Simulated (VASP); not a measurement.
# NaFeAs in VASP: single point with LDA

Aim: the single point of NaFeAs with LDA.

Everything below comes from runs of VASP 6.6.1. Logs are shortened: lines on timing, memory, paths and dates and some standing lists are left out, and cuts for length are marked.

## (1) The cell of the first run

The cell holds a slab with vacuum, 18 atoms: a = 3.841 Å, b = 3.841 Å, c = 37.060 Å, α = 90.00°, β = 90.00°, γ = 90.00°.

## (2) Single point, LDA

File INCAR:

```
SYSTEM = NaFeAs
PREC = Accurate
ENCUT = 520
EDIFF = 1E-6
ISMEAR = 0
SIGMA = 0.05
LREAL = Auto
LASPH = .TRUE.
NELM = 100
ALGO = Normal
ISIF = 2
LWAVE = .FALSE.
LCHARG = .TRUE.
LDIPOL = .TRUE.
IDIPOL = 3
DIPOL = 0.5 0.5 0.500
GGA = CA
LELF = .TRUE.
LVHAR = .TRUE.
LVACPOTAV = .TRUE.
NBANDS = 75
```

File KPOINTS:

```
regular mesh
0
G
  10 10 1
  0 0 0
```

File POSCAR:

```
NaFeAs
1.0
    3.8413387525      0.0000000000      0.0000000000
    0.0000000000      3.8413387525      0.0000000000
    0.0000000000      0.0000000000     37.0600000000
Na As Fe
6 6 6
Direct
    0.0000000000      0.5000000000      0.2520656396
    0.5000000000      0.0000000000      0.3820159837
    0.0000000000      0.5000000000      0.4356139658
    0.5000000000      0.0000000000      0.5643860934
    0.0000000000      0.5000000000      0.6179840456
    0.5000000000      0.0000000000      0.7479342962
    0.5000000000      0.0000000000      0.2821476688
    0.0000000000      0.5000000000      0.3529399331
    0.5000000000      0.0000000000      0.4646760364
    0.0000000000      0.5000000000      0.5353240361
    0.5000000000      0.0000000000      0.6470600467
    0.0000000000      0.5000000000      0.7178522689
    0.0000000000      0.0000000000      0.3175383110
    0.5000000000      0.5000000000      0.3175383110
    0.0000000000      0.0000000000      0.5000000362
    0.5000000000      0.5000000000      0.5000000362
    0.0000000000      0.0000000000      0.6824616457
    0.5000000000      0.5000000000      0.6824616457
```

Potentials or basis: VASP PAW LDA potentials, release 64 (Na_pv, As, Fe).

Started as:

```bash
$ cat potpaw_LDA.64/Na_pv/POTCAR potpaw_LDA.64/As/POTCAR potpaw_LDA.64/Fe/POTCAR > POTCAR
$ mpirun -np 1 vasp_std > vasp.out
```

OUTCAR:

```text
SYSTEM = NaFeAs
   PREC = Accurate
   ENCUT = 520
   EDIFF = 1E-6
   ISMEAR = 0
   LREAL = Auto
   LASPH = .TRUE.
   NELM = 100
   ISIF = 2
   GGA = CA

 ion  position               nearest neighbor table
   1  0.000  0.500  0.252-
   2  0.500  0.000  0.382-
   3  0.000  0.500  0.436-
   4  0.500  0.000  0.564-
   5  0.000  0.500  0.618-
   6  0.500  0.000  0.748-
   7  0.500  0.000  0.282-  13 2.33  14 2.33  14 2.33  13 2.33
   8  0.000  0.500  0.353-  13 2.33  14 2.33  13 2.33  14 2.33
   9  0.500  0.000  0.465-  15 2.32  16 2.32  16 2.32  15 2.32
  10  0.000  0.500  0.535-  15 2.32  16 2.32  15 2.32  16 2.32
  11  0.500  0.000  0.647-  17 2.33  18 2.33  18 2.33  17 2.33
  12  0.000  0.500  0.718-  17 2.33  18 2.33  17 2.33  18 2.33
  13  0.000  0.000  0.318-   7 2.33   7 2.33   8 2.33   8 2.33  14 2.72  14 2.72  14 2.72  14 2.72

  14  0.500  0.500  0.318-   7 2.33   7 2.33   8 2.33   8 2.33  13 2.72  13 2.72  13 2.72  13 2.72

  15  0.000  0.000  0.500-   9 2.32   9 2.32  10 2.32  10 2.32  16 2.72  16 2.72  16 2.72  16 2.72

  16  0.500  0.500  0.500-   9 2.32   9 2.32  10 2.32  10 2.32  15 2.72  15 2.72  15 2.72  15 2.72

  17  0.000  0.000  0.682-  12 2.33  12 2.33  11 2.33  11 2.33  18 2.72  18 2.72  18 2.72  18 2.72

  18  0.500  0.500  0.682-  12 2.33  12 2.33  11 2.33  11 2.33  17 2.72  17 2.72  17 2.72  17 2.72

  LATTYP: Found a simple tetragonal cell.
 ALAT       =     3.8413387525
 C/A-ratio  =     9.6476781632

  Lattice vectors:

 A1 = (   3.8413387525,   0.0000000000,   0.0000000000)
 A2 = (   0.0000000000,   3.8413387525,   0.0000000000)
 A3 = (   0.0000000000,   0.0000000000,  37.0600000000)

Analysis of symmetry for initial positions (statically):
=====================================================================
 Subroutine PRICEL returns:
 Original cell was already a primitive cell.

 Routine SETGRP: Setting up the symmetry group for a
 simple tetragonal supercell.

 Subroutine GETGRP returns: Found 16 space group operations
 (whereof  8 operations were pure point group operations)
 out of a pool of 16 trial point group operations.

The static configuration has the point symmetry D_2d.
 The point group associated with its full space group is D_4h.

Analysis of symmetry for dynamics (positions and initial velocities):
=====================================================================
 Subroutine PRICEL returns:
 Original cell was already a primitive cell.

 Routine SETGRP: Setting up the symmetry group for a
 simple tetragonal supercell.

 Subroutine GETGRP returns: Found 16 space group operations
 (whereof  8 operations were pure point group operations)
 out of a pool of 16 trial point group operations.

The dynamic configuration has the point symmetry D_2d.
 The point group associated with its full space group is D_4h.

 Subroutine INISYM returns: Found 16 space group operations
 (whereof  8 operations are pure point group operations),
 and found     1 'primitive' translations

----------------------------------------------------------------------------------------

                                     Primitive cell

  volume of cell :     546.8530

  direct lattice vectors                    reciprocal lattice vectors
     3.841338753  0.000000000  0.000000000     0.260325908  0.000000000  0.000000000
     0.000000000  3.841338753  0.000000000     0.000000000  0.260325908  0.000000000
     0.000000000  0.000000000 37.060000000     0.000000000  0.000000000  0.026983270

  length of vectors
     3.841338753  3.841338753 37.060000000     0.260325908  0.260325908  0.026983270

  position of ions in fractional coordinates (direct lattice)
     0.000000000  0.500000000  0.252065640
     0.500000000  0.000000000  0.382015984
     0.000000000  0.500000000  0.435613966
     0.500000000  0.000000000  0.564386093
     0.000000000  0.500000000  0.617984046
     0.500000000  0.000000000  0.747934296
[... 10 lines left out ...]
     0.000000000  0.000000000  0.682461646
     0.500000000  0.500000000  0.682461646

  ion indices of the primitive-cell ions
   primitive index   ion index
                 1           1
                 2           2
                 3           3
                 4           4
                 5           5
                 6           6
[... 10 lines left out ...]
                17          17
                18          18

----------------------------------------------------------------------------------------

 KPOINTS: regular mesh

Automatic generation of k-mesh.
 Grid dimensions read from file:
 generate k-points for:   10   10    1

 Generating k-lattice:

  Cartesian coordinates                     Fractional coordinates (reciprocal lattice)
     0.026032591  0.000000000  0.000000000     0.100000000  0.000000000  0.000000000
     0.000000000  0.026032591  0.000000000     0.000000000  0.100000000  0.000000000
     0.000000000  0.000000000  0.026983270     0.000000000  0.000000000  1.000000000

  Length of vectors
     0.026032591  0.026032591  0.026983270

  Shift w.r.t. Gamma in fractional coordinates (k-lattice)
     0.000000000  0.000000000  0.000000000

 Subroutine IBZKPT returns following result:
 ===========================================

 Found     21 irreducible k-points:

 Following reciprocal coordinates:
            Coordinates               Weight
  0.000000  0.000000  0.000000      1.000000
  0.100000  0.000000  0.000000      4.000000
  0.200000  0.000000  0.000000      4.000000
  0.300000  0.000000  0.000000      4.000000
  0.400000  0.000000  0.000000      4.000000
  0.500000  0.000000  0.000000      2.000000
[... 13 lines left out ...]
  0.500000  0.400000  0.000000      4.000000
  0.500000  0.500000  0.000000      1.000000
   k-points           NKPTS =     21   k-points in BZ     NKDIM =     21   number of bands    NBANDS=     75
   number of dos      NEDOS =    301   number of ions     NIONS =     18
   total plane-waves  NPLWV = 252000
   dimension x,y,z NGX =    30 NGY =   30 NGZ =  280
   dimension x,y,z NGXF=    60 NGYF=   60 NGZF=  560
   ions per type =               6   6   6
   NGX,Y,Z   is equivalent  to a cutoff of  12.98, 12.98, 12.56 a.u.
   NGXF,Y,Z  is equivalent  to a cutoff of  25.97, 25.97, 25.12 a.u.
 SYSTEM =  NaFeAs
   PREC   = accura    normal or accurate (medium, high low for compatibility)
   ISTART =      0    job   : 0-new  1-cont  2-samecut
   ICHARG =      2    charge: 1-file 2-atom 10-const
   ISPIN  =      1    spin polarized calculation?
   LNONCOLLINEAR =      F non collinear calculations
   LSORBIT =      F    spin-orbit coupling
   LASPH  =      T    aspherical Exc in radial PAW
   ENCUT  =  520.0 eV  38.22 Ry    6.18 a.u.   7.14  7.14 68.91*2*pi/ulx,y,z
   NELM   =    100;   NELMIN=  2; NELMDL= -5     # of ELM steps
   EDIFF  = 0.1E-05   stopping-criterion for ELM
   LREAL  =      T    real-space projection
   EDIFFG = 0.1E-04   stopping-criterion for IOM
   NSW    =      0    number of steps for IOM
   IBRION =     -1    ionic relax: 0-MD 1-quasi-New 2-CG
   NFREE  =      0    steps in history (QN), initial steepest desc. (CG)
   ISIF   =      2    stress and relaxation
   ISYM   =      2    0-nonsym 1-usesym 2-fastsym
   POTIM  = 0.5000    time-step for ionic-motion
   TEBEG  =    0.0;   TEEND  =   0.0 temperature during run
   PSTRESS=    0.0 pullay stress
   NELECT =     120.0000    total number of electrons
   NUPDOWN=      -1.0000    fix difference up-down
   EMIN   =  10.00;   EMAX   =-10.00  energy-range for DOS
   EFERMI =   0.00;   METHOD = LEGACY
   ISMEAR =     0;   SIGMA  =   0.05  broadening in eV -4-tet -1-fermi 0-gaus
   EFERMI_NEDOS =   21; number of points for ismear=-14 and -15
   IALGO  =     38    algorithm
   IMIX   =      4    mixing-type and parameters
     AMIX     =   0.40;   BMIX     =  1.00
     AMIX_MAG =   1.60;   BMIX_MAG =  1.00
  volume/ion in A,a.u.               =      30.38       205.02
  Fermi-wavevector in a.u.,A,eV,Ry     =   0.987442  1.865995 13.266254  0.975042
  Thomas-Fermi vector in A             =   2.118897
   LORBIT       =      0    0 simple, 1 ext, 2 COOP (PROOUT), +10 PAW based schemes
   GGA     = CA    functional components
   LHFCALC =     F    Hartree Fock is set to
   AEXX    =    0.0000 exact exchange contribution
   IVDW    =     0    specifies the selected vdW correction
   LEPSILON=     F    determine dielectric tensor
   LRPA    =     F    only Hartree local field effects (RPA)
 non-spin polarized calculation
 Gauss-broadening in eV      SIGMA  =   0.05
  energy-cutoff  :      520.00
  volume of cell :      546.85
 maximum number of plane-waves:     14788
 NGX is ok and might be reduce to    30
   NGX = 15   NGY = 15   NGZ =137

 number of electron     119.9999996 magnetization

 dipolmoment           0.000000      0.000000      0.000002 electrons x Angstroem

 Free energy of the ion-electron system (eV)
  ---------------------------------------------------
  ext. energy  EPLUGINS =         0.00000000
  ---------------------------------------------------
  free energy    TOTEN  =      -102.81048466 eV

  energy without entropy =     -102.79596957  energy(sigma->0) =     -102.80322712

 E-fermi :   1.4064     XC(G=0):  -6.2392

 val. band max:        1.4045080039   @ k =   0.1000   0.1000   0.0000
 cond. band min:       1.4066120567   @ k =   0.4000   0.4000   0.0000
 fundamental gap:      0.0021040528
 Fermi energy:         1.4063971524

 k-point     1 :       0.0000    0.0000    0.0000
  band No.  band energies     occupation
      1     -23.3473      2.00000
      2     -23.3473      2.00000
      3     -23.3273      2.00000
      4     -23.3273      2.00000
      5     -23.3273      2.00000
      6     -23.3273      2.00000
[... 64 lines left out ...]
     71       4.0959      0.00000
     72       4.1758      0.00000

 k-point     2 :       0.1000    0.0000    0.0000
  band No.  band energies     occupation
      1     -23.3471      2.00000
      2     -23.3471      2.00000
      3     -23.3291      2.00000
      4     -23.3291      2.00000
      5     -23.3271      2.00000
      6     -23.3271      2.00000
[... 64 lines left out ...]
     71       3.6816      0.00000
     72       3.9434      0.00000

 k-point     3 :       0.2000    0.0000    0.0000
  band No.  band energies     occupation
      1     -23.3466      2.00000
      2     -23.3465      2.00000
      3     -23.3339      2.00000
      4     -23.3338      2.00000
      5     -23.3266      2.00000
      6     -23.3266      2.00000
[... 1339 lines left out ...]
     71       2.5682      0.00000
     72       2.5682      0.00000

 k-point    21 :       0.5000    0.5000    0.0000
  band No.  band energies     occupation
      1     -23.3430      2.00000
      2     -23.3430      2.00000
      3     -23.3426      2.00000
      4     -23.3426      2.00000
      5     -23.3426      2.00000
      6     -23.3426      2.00000
[... 64 lines left out ...]
     71       2.5280      0.00000
     72       2.5280      0.00000
 [bands above 72 left out]

------------------------ aborting loop because EDIFF is reached ----------------------------------------

  FORCE on cell =-STRESS in cart. coord.  units (eV):
  Direction    XX          YY          ZZ          XY          YZ          ZX
  --------------------------------------------------------------------------------------
  -------------------------------------------------------------------------------------
  Total       -7.2214299     -7.2214299     -6.6903018      0.0000000      0.0000000      0.0000000
  in kB      -21.1574417    -21.1574417    -19.6013355      0.0000000      0.0000000      0.0000000
  external PRESSURE =     -20.6387396 kB  Pullay stress =       0.0000000 kB

 VOLUME and BASIS-vectors are now :
 -----------------------------------------------------------------------------
  energy-cutoff  :      520.00
  volume of cell :      546.85
      direct lattice vectors                 reciprocal lattice vectors
     3.841338753  0.000000000  0.000000000     0.260325908  0.000000000  0.000000000
     0.000000000  3.841338753  0.000000000     0.000000000  0.260325908  0.000000000
     0.000000000  0.000000000 37.060000000     0.000000000  0.000000000  0.026983270

 POSITION                                       TOTAL-FORCE (eV/Angst)
 -----------------------------------------------------------------------------------
      0.00000      1.92067      9.34155        -0.000000      0.000000      0.170865
      1.92067      0.00000     14.15751         0.000000     -0.000000     -0.139984
      0.00000      1.92067     16.14385         0.000000      0.000000      0.132893
      1.92067      0.00000     20.91615         0.000000     -0.000000     -0.132893
      0.00000      1.92067     22.90249         0.000000     -0.000000      0.139984
      1.92067      0.00000     27.71845         0.000000     -0.000000     -0.170865
[... 10 lines left out ...]
      0.00000      0.00000     25.29203         0.000000      0.000000      0.026337
      1.92067      1.92067     25.29203         0.000000      0.000000      0.026337
 -----------------------------------------------------------------------------------
    total drift:                                0.000000      0.000000      0.000127

  FREE ENERGIE OF THE ION-ELECTRON SYSTEM (eV)
  ---------------------------------------------------
  free  energy   TOTEN  =      -102.8104846622 eV

  energy  without entropy=     -102.7959695722  energy(sigma->0) =     -102.80322712

 vacuum level on the upper side and lower side of the slab         3.749         3.749
```

Run time: 24 min. Hardware: 1 thread of Intel Xeon 6975P-C (Granite Rapids), shared host; peak memory 0.77 GiB.

Results:

| Property | Result |
| --- | --- |
| Free energy | -102.8105 eV |
| Largest force | 0.671 eV/Å |
| Band gap on the k mesh | zero (bands 60 and 61 overlap by 0.44 eV) |

Forces on the atoms (eV/Å):
```
Na   0.000  0.000  0.171
Na   0.000  0.000 -0.140
Na   0.000  0.000  0.133
Na   0.000  0.000 -0.133
Na   0.000  0.000  0.140
Na   0.000  0.000 -0.171
As   0.000  0.000  0.647
As   0.000  0.000 -0.671
As   0.000  0.000  0.649
As   0.000  0.000 -0.649
As   0.000  0.000  0.671
As   0.000  0.000 -0.647
Fe   0.000  0.000 -0.026
Fe   0.000  0.000 -0.026
Fe   0.000  0.000  0.000
Fe   0.000  0.000  0.000
Fe   0.000  0.000  0.026
Fe   0.000  0.000  0.026
```

Caveat: the run has no spin polarisation. Spin polarisation is off, so any magnetic state and its effect on volume and gap are missing.
